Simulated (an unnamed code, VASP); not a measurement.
**BaZrO3: VASP beside the unnamed code**

File INCAR:

```
SYSTEM = BaZrO3
PREC = Accurate
ENCUT = 520
EDIFF = 1E-7
ISMEAR = 0
SIGMA = 0.05
LREAL = .False.
LASPH = .True.
NELM = 150
ALGO = Normal
ISIF = 2
LWAVE = .False.
LCHARG = .False.
LNONCOLLINEAR = .True.
MAGMOM = 0 0 0 0 0 0 0 0 0 0 0 0 0 0 0
LORBIT = 11
LSORBIT = .True.
GGA_COMPAT = .False.
LORBMOM = .True.
LMAXMIX = 4
GGA = PE
NBANDS = 55
```

File KPOINTS:

```
regular mesh
0
Gamma
  6 6 6
  0 0 0
```

POSCAR

```
BaZrO3
1.0
    4.2283953459      0.0000000000      0.0000000000
    0.0000000000      4.2283953459      0.0000000000
    0.0000000000      0.0000000000      4.2283953459
Ba Zr O
1 1 3
Direct
    0.0000000000      0.0000000000      0.0000000000
    0.5000000000      0.5000000000      0.5000000000
    0.0000000000      0.5000000000      0.5000000000
    0.5000000000      0.5000000000      0.0000000000
    0.5000000000      0.0000000000      0.5000000000
```

Input for the unnamed code:

```yaml
crystal:
  lattice:
    - [4.2283953459, 0.0, 0.0]
    - [0.0, 4.2283953459, 0.0]
    - [0.0, 0.0, 4.2283953459]
  atoms:
    - { symbol: Ba, position: [0.0, 0.0, 0.0] }
    - { symbol: Zr, position: [0.5, 0.5, 0.5] }
    - { symbol: O, position: [0.0, 0.5, 0.5] }
    - { symbol: O, position: [0.5, 0.5, 0.0] }
    - { symbol: O, position: [0.5, 0.0, 0.5] }
basis:
  ecutwfc: 420
  ecutrho_ratio: 4
kpoints:
  mp_grid: { grid: [6, 6, 6] }
hamiltonian:
  xc: pbe
scf:
  occupations: { method: gaussian, width: 0.05 }
output:
  forces: true
  stress: true
  eigenvalues: true
  populations: true
magnetization:
  noncollinear: true
  spin_orbit: true
```

Alike in both runs: task single point; functional PBE; k mesh 6 × 6 × 6; occupations gaussian, width 0.05 eV; non-collinear spin, spin-orbit coupling.

|  | VASP | unnamed code |
| --- | --- | --- |
| version | VASP 6.6.1 | unnamed code |
| potentials or method | VASP PAW PBE potentials, release 64 (Ba_sv, Zr_sv, O) | plane waves, PAW |
| plane-wave cutoff (eV) | 520 | 420 |
| valence electrons in the cell | 40 | 40 |

```csv
,VASP,unnamed code,unnamed code less VASP
pressure (GPa),0.8,-0.1,-0.94
```

Cost of the runs:

- unnamed code: 9.8 s of wall time on 4 threads of an Arm Neoverse N1, started by `dft run input.yaml --threads 4 --pin off --max-ram 7168MiB --backend cpu --events-out ev --progress --plain --runs-dir out`.

Each time is that of a single run on a shared host, so it is rough. A run may also have computed things that aren't shown. The unnamed code was a development build.
